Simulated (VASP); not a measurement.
# MgO (CsCl type) (Pm-3m) in VASP: notebook

Runs on MgO (CsCl type). Level: r2SCAN. Tasks: single point.

Everything below comes from runs of VASP 6.6.1. Logs are shortened: lines on timing, memory, paths and dates and some standing lists are left out, and cuts for length are marked.

## 1. The cell of the first run

The structure is cubic, space group Pm-3m (No. 221). Conventional cell: a = 2.128 Å, b = 2.128 Å, c = 2.128 Å, α = 90.00°, β = 90.00°, γ = 90.00°. Mg (site symmetry m-3m) has 8 O at 1.84 Å and 6 Mg at 2.13 Å within 2.4 Å. Within 2.4 Å of O (site symmetry m-3m) lie 8 Mg at 1.84 Å and 6 O at 2.13 Å.

## 2. Single point, r2SCAN (4.82 Å³/atom)

Contents of POSCAR:

```
MgO
1.0
    2.1276347480      0.0000000000      0.0000000000
    0.0000000000      2.1276347480      0.0000000000
    0.0000000000      0.0000000000      2.1276347480
Mg O
1 1
Direct
    0.0000000000      0.0000000000      0.0000000000
    0.5000000000      0.5000000000      0.5000000000
```

Contents of INCAR.step1:

```
SYSTEM = MgO
PREC = Accurate
ENCUT = 660
ISMEAR = 0
SIGMA = 0.01
LREAL = .FALSE.
LASPH = .TRUE.
NELM = 120
NBANDS = 11
GGA = PE
ALGO = Normal
EDIFF = 1E-5
LWAVE = .TRUE.
LCHARG = .FALSE.
GGA_COMPAT = .FALSE.
```

Contents of INCAR.step2:

```
SYSTEM = MgO
PREC = Accurate
ENCUT = 660
EDIFF = 1E-6
ISMEAR = 0
SIGMA = 0.01
LREAL = .FALSE.
LASPH = .TRUE.
NELM = 120
ALGO = Normal
ISIF = 2
LWAVE = .FALSE.
LCHARG = .FALSE.
METAGGA = R2SCAN
LMIXTAU = .TRUE.
NBANDS = 11
ISTART = 1
GGA_COMPAT = .FALSE.
```

Contents of KPOINTS:

```
regular mesh
0
G
  12 12 12
  0 0 0
```

Potentials or basis: VASP PAW PBE potentials, release 64 (Mg, O).

Command:

```bash
$ cat potpaw_PBE.64/Mg/POTCAR potpaw_PBE.64/O/POTCAR > POTCAR
$ cp INCAR.step1 INCAR
$ mpirun -np 1 vasp_std > vasp.out
$ cp INCAR.step2 INCAR
$ mpirun -np 1 vasp_std > vasp.out
```

OUTCAR:

```text
SYSTEM = MgO
   PREC = Accurate
   ENCUT = 660
   EDIFF = 1E-6
   ISMEAR = 0
   LREAL = .FALSE.
   LASPH = .TRUE.
   NELM = 120
   ISIF = 2
   METAGGA = R2SCAN
   ISTART = 1

 ion  position               nearest neighbor table
   1  0.000  0.000  0.000-   2 1.84   2 1.84   2 1.84   2 1.84   2 1.84   2 1.84   2 1.84   2 1.84

   2  0.500  0.500  0.500-   1 1.84   1 1.84   1 1.84   1 1.84   1 1.84   1 1.84   1 1.84   1 1.84

  LATTYP: Found a simple cubic cell.
 ALAT       =     2.1276347480

  Lattice vectors:

 A1 = (   2.1276347480,   0.0000000000,   0.0000000000)
 A2 = (   0.0000000000,   2.1276347480,   0.0000000000)
 A3 = (   0.0000000000,   0.0000000000,   2.1276347480)

Analysis of symmetry for initial positions (statically):
=====================================================================
 Subroutine PRICEL returns:
 Original cell was already a primitive cell.

 Routine SETGRP: Setting up the symmetry group for a
 simple cubic supercell.

 Subroutine GETGRP returns: Found 48 space group operations
 (whereof 48 operations were pure point group operations)
 out of a pool of 48 trial point group operations.

The static configuration has the point symmetry O_h .

Analysis of symmetry for dynamics (positions and initial velocities):
=====================================================================
 Subroutine PRICEL returns:
 Original cell was already a primitive cell.

 Routine SETGRP: Setting up the symmetry group for a
 simple cubic supercell.

 Subroutine GETGRP returns: Found 48 space group operations
 (whereof 48 operations were pure point group operations)
 out of a pool of 48 trial point group operations.

The dynamic configuration has the point symmetry O_h .

 Subroutine INISYM returns: Found 48 space group operations
 (whereof 48 operations are pure point group operations),
 and found     1 'primitive' translations

----------------------------------------------------------------------------------------

                                     Primitive cell

  volume of cell :       9.6314

  direct lattice vectors                    reciprocal lattice vectors
     2.127634748  0.000000000  0.000000000     0.470005484  0.000000000  0.000000000
     0.000000000  2.127634748  0.000000000     0.000000000  0.470005484  0.000000000
     0.000000000  0.000000000  2.127634748     0.000000000  0.000000000  0.470005484

  length of vectors
     2.127634748  2.127634748  2.127634748     0.470005484  0.470005484  0.470005484

  position of ions in fractional coordinates (direct lattice)
     0.000000000  0.000000000  0.000000000
     0.500000000  0.500000000  0.500000000

  ion indices of the primitive-cell ions
   primitive index   ion index
                 1           1
                 2           2

----------------------------------------------------------------------------------------

 KPOINTS: regular mesh

Automatic generation of k-mesh.
 Grid dimensions read from file:
 generate k-points for:   12   12   12

 Generating k-lattice:

  Cartesian coordinates                     Fractional coordinates (reciprocal lattice)
     0.039167124  0.000000000  0.000000000     0.083333333  0.000000000  0.000000000
     0.000000000  0.039167124  0.000000000     0.000000000  0.083333333  0.000000000
     0.000000000  0.000000000  0.039167124     0.000000000  0.000000000  0.083333333

  Length of vectors
     0.039167124  0.039167124  0.039167124

  Shift w.r.t. Gamma in fractional coordinates (k-lattice)
     0.000000000  0.000000000  0.000000000

 Subroutine IBZKPT returns following result:
 ===========================================

 Found     84 irreducible k-points:

 Following reciprocal coordinates:
            Coordinates               Weight
  0.000000  0.000000  0.000000      1.000000
  0.083333  0.000000  0.000000      6.000000
  0.166667  0.000000  0.000000      6.000000
  0.250000  0.000000  0.000000      6.000000
  0.333333  0.000000  0.000000      6.000000
  0.416667  0.000000  0.000000      6.000000
[... 16 lines left out ...]
  0.333333  0.333333  0.000000     12.000000
  0.416667  0.333333  0.000000     24.000000
 [... further k-points ...]
   k-points           NKPTS =     84   k-points in BZ     NKDIM =     84   number of bands    NBANDS=     11
   number of dos      NEDOS =    301   number of ions     NIONS =      2
   total plane-waves  NPLWV =   5832
   dimension x,y,z NGX =    18 NGY =   18 NGZ =   18
   dimension x,y,z NGXF=    36 NGYF=   36 NGZF=   36
   ions per type =               1   1
   NGX,Y,Z   is equivalent  to a cutoff of  14.06, 14.06, 14.06 a.u.
   NGXF,Y,Z  is equivalent  to a cutoff of  28.13, 28.13, 28.13 a.u.
 SYSTEM =  MgO
   PREC   = accura    normal or accurate (medium, high low for compatibility)
   ISTART =      1    job   : 0-new  1-cont  2-samecut
   ICHARG =      0    charge: 1-file 2-atom 10-const
   ISPIN  =      1    spin polarized calculation?
   LNONCOLLINEAR =      F non collinear calculations
   LSORBIT =      F    spin-orbit coupling
   LASPH  =      T    aspherical Exc in radial PAW
   ENCUT  =  660.0 eV  48.51 Ry    6.96 a.u.   4.46  4.46  4.46*2*pi/ulx,y,z
   NELM   =    120;   NELMIN=  2; NELMDL=  0     # of ELM steps
   EDIFF  = 0.1E-05   stopping-criterion for ELM
   LREAL  =      F    real-space projection
   EDIFFG = 0.1E-04   stopping-criterion for IOM
   NSW    =      0    number of steps for IOM
   IBRION =     -1    ionic relax: 0-MD 1-quasi-New 2-CG
   NFREE  =      0    steps in history (QN), initial steepest desc. (CG)
   ISIF   =      2    stress and relaxation
   ISYM   =      2    0-nonsym 1-usesym 2-fastsym
   POTIM  = 0.5000    time-step for ionic-motion
   TEBEG  =    0.0;   TEEND  =   0.0 temperature during run
   PSTRESS=    0.0 pullay stress
   NELECT =       8.0000    total number of electrons
   NUPDOWN=      -1.0000    fix difference up-down
   EMIN   =  10.00;   EMAX   =-10.00  energy-range for DOS
   EFERMI =   0.00;   METHOD = LEGACY
   ISMEAR =     0;   SIGMA  =   0.01  broadening in eV -4-tet -1-fermi 0-gaus
   EFERMI_NEDOS =   21; number of points for ismear=-14 and -15
   IALGO  =     38    algorithm
   IMIX   =      4    mixing-type and parameters
     AMIX     =   0.40;   BMIX     =  1.00
     AMIX_MAG =   1.60;   BMIX_MAG =  1.00
  volume/ion in A,a.u.               =       4.82        32.50
  Fermi-wavevector in a.u.,A,eV,Ry     =   1.538891  2.908082 32.221104  2.368184
  Thomas-Fermi vector in A             =   2.645195
   LORBIT       =      0    0 simple, 1 ext, 2 COOP (PROOUT), +10 PAW based schemes
   METAGGA = R2SCAN    functional components
   LHFCALC =     F    Hartree Fock is set to
   AEXX    =    0.0000 exact exchange contribution
   IVDW    =     0    specifies the selected vdW correction
   LEPSILON=     F    determine dielectric tensor
   LRPA    =     F    only Hartree local field effects (RPA)
 non-spin polarized calculation
 Gauss-broadening in eV      SIGMA  =   0.01
  energy-cutoff  :      660.00
  volume of cell :        9.63
 maximum number of plane-waves:       384
 NGX is ok and might be reduce to    18

 number of electron       8.0000009 magnetization

 Free energy of the ion-electron system (eV)
  ---------------------------------------------------
  ext. energy  EPLUGINS =         0.00000000
  ---------------------------------------------------
  free energy    TOTEN  =        -9.07500931 eV

  energy without entropy =       -9.07500931  energy(sigma->0) =       -9.07500931

 E-fermi :  13.0178     XC(G=0): -15.5584

 val. band max:       12.7717123915   @ k =   0.5000   0.5000   0.0000
 cond. band min:      21.1673012890   @ k =   0.5000   0.5000   0.0000
 fundamental gap:      8.3955888975
 Fermi energy:        13.0177927997

 k-point     1 :       0.0000    0.0000    0.0000
  band No.  band energies     occupation
      1     -12.8879      2.00000
      2      10.8288      2.00000
      3      10.8288      2.00000
      4      10.8288      2.00000
      5      24.6385      0.00000
      6      24.6385      0.00000
      7      25.9835      0.00000
      8      48.5557      0.00000
      9      48.5557      0.00000
     10      48.5557      0.00000
     11      51.5762      0.00000

 k-point     2 :       0.0833    0.0000    0.0000
  band No.  band energies     occupation
      1     -12.7239      2.00000
      2       9.9338      2.00000
      3      10.8623      2.00000
      4      10.8623      2.00000
      5      24.8725      0.00000
      6      25.3366      0.00000
      7      26.4515      0.00000
      8      47.7707      0.00000
      9      47.7707      0.00000
     10      48.4671      0.00000
     11      50.9428      0.00000

 k-point     3 :       0.1667    0.0000    0.0000
  band No.  band energies     occupation
      1     -12.2490      2.00000
      2       7.8574      2.00000
      3      10.9557      2.00000
      4      10.9557      2.00000
      5      25.5736      0.00000
      6      26.2194      0.00000
      7      28.3283      0.00000
      8      45.7802      0.00000
      9      45.7802      0.00000
     10      48.3614      0.00000
     11      48.4456      0.00000

 k-point     4 :       0.2500    0.0000    0.0000
  band No.  band energies     occupation
      1     -11.5202      2.00000
      2       5.4604      2.00000
      3      11.0859      2.00000
      4      11.0859      2.00000
      5      26.7377      0.00000
      6      27.0502      0.00000
      7      30.6020      0.00000
      8      43.6250      0.00000
      9      43.6250      0.00000
     10      43.9293      0.00000
     11      49.0657      0.00000

 k-point     5 :       0.3333    0.0000    0.0000
  band No.  band energies     occupation
      1     -10.6580      2.00000
      2       3.2614      2.00000
      3      11.2190      2.00000
      4      11.2190      2.00000
      5      27.9336      0.00000
      6      28.3517      0.00000
      7      32.1866      0.00000
      8      39.9701      0.00000
      9      41.8921      0.00000
     10      41.8921      0.00000
     11      48.9506      0.00000
[... 211 lines left out ...]
 k-point    21 :       0.4167    0.2500    0.0000
  band No.  band energies     occupation
      1      -9.0123      2.00000
      2       2.8444      2.00000
      3       7.1387      2.00000
      4      11.9532      2.00000
      5      25.9138      0.00000
      6      30.6837      0.00000
      7      33.8296      0.00000
      8      37.4698      0.00000
      9      39.7876      0.00000
     10      42.4322      0.00000
     11      46.5495      0.00000

 k-point    22 :       0.5000    0.2500    0.0000
  band No.  band energies     occupation
      1      -8.7542      2.00000
      2       2.3065      2.00000
      3       7.2798      2.00000
      4      12.0205      2.00000
      5      25.5624      0.00000
      6      31.1292      0.00000
      7      34.0085      0.00000
      8      37.0857      0.00000
      9      39.3889      0.00000
     10      42.3253      0.00000
     11      47.5605      0.00000

 k-point    23 :       0.3333    0.3333    0.0000
  band No.  band energies     occupation
      1      -9.0118      2.00000
      2       4.7376      2.00000
      3       5.0295      2.00000
      4      12.0699      2.00000
      5      25.0412      0.00000
      6      30.6972      0.00000
      7      34.2015      0.00000
      8      37.9267      0.00000
      9      40.2539      0.00000
     10      41.0166      0.00000
     11      46.6333      0.00000

 k-point    24 :       0.4167    0.3333    0.0000
  band No.  band energies     occupation
      1      -8.4771      2.00000
      2       3.5307      2.00000
      3       5.3650      2.00000
      4      12.2980      2.00000
      5      23.7466      0.00000
      6      31.6437      0.00000
      7      34.7090      0.00000
      8      37.2810      0.00000
      9      39.2933      0.00000
     10      40.3944      0.00000
     11      48.5807      0.00000

 [... further k-points ...]

------------------------ aborting loop because EDIFF is reached ----------------------------------------

  FORCE on cell =-STRESS in cart. coord.  units (eV):
  Direction    XX          YY          ZZ          XY          YZ          ZX
  --------------------------------------------------------------------------------------
  -------------------------------------------------------------------------------------
  Total       21.5498939     21.5498939     21.5498939     -0.0000000      0.0000000     -0.0000000
  in kB     3584.7963956   3584.7963956   3584.7963956     -0.0000000      0.0000000     -0.0000000
  external PRESSURE =    3584.7963956 kB  Pullay stress =       0.0000000 kB

 VOLUME and BASIS-vectors are now :
 -----------------------------------------------------------------------------
  energy-cutoff  :      660.00
  volume of cell :        9.63
      direct lattice vectors                 reciprocal lattice vectors
     2.127634748  0.000000000  0.000000000     0.470005484  0.000000000  0.000000000
     0.000000000  2.127634748  0.000000000     0.000000000  0.470005484  0.000000000
     0.000000000  0.000000000  2.127634748     0.000000000  0.000000000  0.470005484

 POSITION                                       TOTAL-FORCE (eV/Angst)
 -----------------------------------------------------------------------------------
      0.00000      0.00000      0.00000         0.000000      0.000000      0.000000
      1.06382      1.06382      1.06382         0.000000      0.000000      0.000000
 -----------------------------------------------------------------------------------
    total drift:                                0.000000     -0.000000      0.000000

  FREE ENERGIE OF THE ION-ELECTRON SYSTEM (eV)
  ---------------------------------------------------
  free  energy   TOTEN  =        -9.0750093100 eV

  energy  without entropy=       -9.0750093100  energy(sigma->0) =       -9.07500931
```

Run time: 32 s. Hardware: 1 thread of Intel Xeon Platinum 8259CL at 2.50GHz (Skylake/Cascade Lake), shared host; peak memory 0.13 GiB.

What came out:

```
Free energy            : -9.0750 eV
Pressure               : 358.5 GPa
Band gap on the k mesh : 8.40 eV
```

Levels at points of the mesh, in eV from the valence-band top:
| k point | band 1 | band 2 | band 3 | band 4 | band 5 | band 6 | band 7 | band 8 |
| --- | --- | --- | --- | --- | --- | --- | --- | --- |
| (0.00, 0.00, 0.00) | -25.66 | -1.94 | -1.94 | -1.94 | 11.87 | 11.87 | 13.21 | 35.78 |
| (0.50, 0.00, 0.00) | -22.34 | -11.73 | -1.42 | -1.42 | 16.22 | 19.20 | 20.20 | 21.70 |
| (0.50, 0.50, 0.00) | -20.44 | -8.90 | -8.90 | 0.00 | 8.40 | 20.97 | 22.79 | 22.79 |
| (0.50, 0.50, 0.50) | -17.46 | -8.22 | -8.22 | -8.22 | 12.03 | 12.03 | 12.03 | 31.24 |

Caveat: the cell stands under pressure; the PAW data sets were made with another functional, which shifts forces and pressure a little. A k mesh can miss the band edges.

## 3. Single point, r2SCAN (5.09 Å³/atom)

This run uses another cell than the first one, of 5.09 Å³/atom.

Contents of POSCAR:

```
MgO
1.0
    2.1677882425      0.0000000000      0.0000000000
    0.0000000000      2.1677882425      0.0000000000
    0.0000000000      0.0000000000      2.1677882425
Mg O
1 1
Direct
    0.0000000000      0.0000000000      0.0000000000
    0.5000000000      0.5000000000      0.5000000000
```

Contents of INCAR.step1:

```
SYSTEM = MgO
PREC = Accurate
ENCUT = 660
ISMEAR = 0
SIGMA = 0.01
LREAL = .False.
LASPH = .True.
NELM = 120
NBANDS = 11
GGA = PE
ALGO = Normal
EDIFF = 1E-5
LWAVE = .True.
LCHARG = .False.
GGA_COMPAT = .False.
```

Contents of INCAR.step2:

```
SYSTEM = MgO
PREC = Accurate
ENCUT = 660
EDIFF = 1E-6
ISMEAR = 0
SIGMA = 0.01
LREAL = .False.
LASPH = .True.
NELM = 120
ALGO = Normal
ISIF = 2
LWAVE = .False.
LCHARG = .False.
METAGGA = R2SCAN
LMIXTAU = .True.
NBANDS = 11
ISTART = 1
GGA_COMPAT = .False.
```

Contents of KPOINTS:

```
Automatic mesh
0
Gamma
  12 12 12
  0 0 0
```

Potentials or basis: VASP PAW PBE potentials, release 64 (Mg, O).

Command:

```bash
$ cat potpaw_PBE.64/Mg/POTCAR potpaw_PBE.64/O/POTCAR > POTCAR
$ cp INCAR.step1 INCAR
$ mpirun -np 1 vasp_std > vasp.out
$ cp INCAR.step2 INCAR
$ mpirun -np 1 vasp_std > vasp.out
```

It took 30 s on 1 thread of Intel Xeon Platinum 8259CL at 2.50GHz (Skylake/Cascade Lake), shared host; peak memory 0.13 GiB.

The run converged. Its results:

| Item | Value |
| --- | --- |
| Free energy | -10.2004 eV |
| Pressure | 290.6 GPa |
| Band gap on the k mesh | 8.17 eV |

Levels at points of the mesh, in eV from the valence-band top:
```csv
k point,band 2,band 3,band 4,band 5,band 6,band 7
"(0.00, 0.00, 0.00)",-1.85,-1.85,-1.85,11.93,11.93,11.98
"(0.50, 0.00, 0.00)",-11.17,-1.31,-1.31,15.25,18.94,19.12
"(0.50, 0.50, 0.00)",-8.48,-8.48,0.00,8.17,20.29,21.75
"(0.50, 0.50, 0.50)",-7.68,-7.68,-7.68,11.63,11.63,11.63
```

Caveat: the cell stands under pressure; the PAW data sets were made with another functional, which shifts forces and pressure a little. A k mesh can miss the band edges.
